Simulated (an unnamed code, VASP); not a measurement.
## Ge in VASP and in the unnamed code

INCAR

```
ALGO = Normal
EDIFF = 1E-6
ENCUT = 520
GGA = CA
ISIF = 2
ISMEAR = -1
LASPH = T
LCHARG = F
LREAL = F
LWAVE = F
NBANDS = 36
NELM = 80
PREC = Accurate
SIGMA = 0.1
```

KPOINTS

```
k-points
0
Gamma
  14 14 4
```

The input POSCAR:

```
Ge
1.0
    3.0076519877      0.0000000000      0.0000000000
   -1.5038259938      2.6047030271      0.0000000000
    0.0000000000      0.0000000000      9.5861528335
Ge
4
Direct
    0.0000000000      0.0000000000      0.0000000000
    1.0000000000      0.0000000000      0.5000000000
    0.3333333333      0.6666666667      0.2500000000
    0.6666666667      0.3333333333      0.7500000000
```

Input for the unnamed code:

```yaml
crystal:
  lattice:
    - [3.0076519877, 0.0, 0.0]
    - [-1.5038259938, 2.6047030271, 0.0]
    - [0.0, 0.0, 9.5861528335]
  atoms:
    - { symbol: Ge, position: [0.0, 0.0, 0.0] }
    - { symbol: Ge, position: [1.0, 0.0, 0.5] }
    - { symbol: Ge, position: [0.3333333333, 0.6666666667, 0.25] }
    - { symbol: Ge, position: [0.6666666667, 0.3333333333, 0.75] }
hamiltonian:
  xc: lda
  pseudopotentials:
    kind: paw
    paw:
      Ge: "pseudopotentials/Ge.paw"
basis:
  ecutwfc: 420
  fft_grid_basis: typed
kpoints:
  mp_grid: { grid: [14, 14, 4], shift: [0, 0, 0] }
magnetization:
  spin_polarized: false
scf:
  occupations: { method: fermi_dirac, width: 0.1 }
  lower_state_search: "off"
output:
  stress: true
  write_density: true
  write_potential: true
  elf: true
  volumetric_format: npy
```

Alike in both runs: task single point; functional LDA; k mesh 14 × 14 × 4; occupations fermi-dirac, width 0.1 eV; no spin polarisation.

|  | VASP | unnamed code |
| --- | --- | --- |
| version | VASP 6.6.1 | unnamed code |
| potentials or method | VASP PAW LDA potentials, release 64 (Ge_d) | plane waves (420 eV) with PAW, scalar-relativistic |
| plane-wave cutoff (eV) | 520 | 420 |
| valence electrons in the cell | 56 | 56 |

The unnamed code gave:

- pressure (GPa): -2.5
- traceless stress, the component that is largest in VASP (GPa): 1.56

Task: What did VASP give for the same quantities?

Result: Pressure (GPa): -2.3; traceless stress, the component that is largest in VASP (GPa): 1.53.

The unnamed code warns that its potentials were made for another functional, while VASP's fit it. LDA's correlation is that of Perdew and Zunger in VASP and of Perdew and Wang (1992) in the unnamed code.

Time and hardware:

- unnamed code: 6.5 s of wall time on 2 threads of an Arm Neoverse V1.

Each run was timed once on a host shared with other jobs, which can slow it. A run may also have computed things that aren't shown. The unnamed code was a development build. These times show the scale of the cost.
